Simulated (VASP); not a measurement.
Wanted: the native input for a VASP 6.6.1 run.

* Task: single point
* Functional: PBE
* Potentials or basis: VASP PAW PBE potentials, release 64 (Mg, Fe, Cl)
* Cutoff: 600 eV
* k mesh: 6 × 6 × 6
* Occupations: gaussian, width 0.1 eV
* Spin: collinear spin, ferromagnetic start
* Starting moments: [0.0, 4.0, 0.0, 0.0] μB
* Dipole correction: no
* Further INCAR settings: ALGO = Normal; EDIFF = 1e-06; NBANDS = 24

The structure of MgFeCl2 lies in POSCAR:

```
MgFeCl2
1.0
    2.0287885764      1.1713216323      4.9235954171
   -2.0287885764      1.1713216323      4.9235954171
    0.0000000000     -2.3426432598      4.9235954182
Mg Fe Cl
1 1 2
Direct
    0.0000000000      0.0000000000      0.0000000000
    0.5000000000      0.5000000000      0.5000000000
    0.7594541406      0.7594541406      0.7594541406
    0.2405458594      0.2405458594      0.2405458594
```

One way to write it, as run:

INCAR

```
SYSTEM = MgFeCl2
ALGO = Normal
EDIFF = 1E-6
ENCUT = 600
GGA = PE
GGA_COMPAT = .False.
ISIF = 2
ISMEAR = 0
ISPIN = 2
LASPH = .True.
LCHARG = .False.
LMAXMIX = 4
LORBIT = 11
LREAL = .False.
LWAVE = .False.
MAGMOM = 0 4 0 0
NBANDS = 24
NELM = 200
PREC = Accurate
SIGMA = 0.1
```

KPOINTS

```
k-points
0
Gamma
  6 6 6
  0 0 0
```

Potentials or basis: VASP PAW PBE potentials, release 64 (Mg, Fe, Cl).

The run is started by

```bash
$ cat potpaw_PBE.64/Mg/POTCAR potpaw_PBE.64/Fe/POTCAR potpaw_PBE.64/Cl/POTCAR > POTCAR
$ mpirun -np 1 vasp_std > vasp.out
```

Results of the run:

```
Pressure                                              : 0.0 GPa
Largest force                                         : 0.026 eV/Å
Net moment                                            : 2.15 μB per cell
Site moments                                          : Mg -0.05; Fe +2.38; Cl +0.00 μB
Valence electrons inside the program's atomic spheres : Mg 0.28; Fe 6.90; Cl 5.09
```

Caveat: a cell with one magnetic atom can't hold antiferromagnetic order, which such compounds often take.

It took 3.4 min on 1 thread of AMD EPYC 9R45 96-Core Processor (Zen 5) (shared host), peak memory 0.44 GiB.
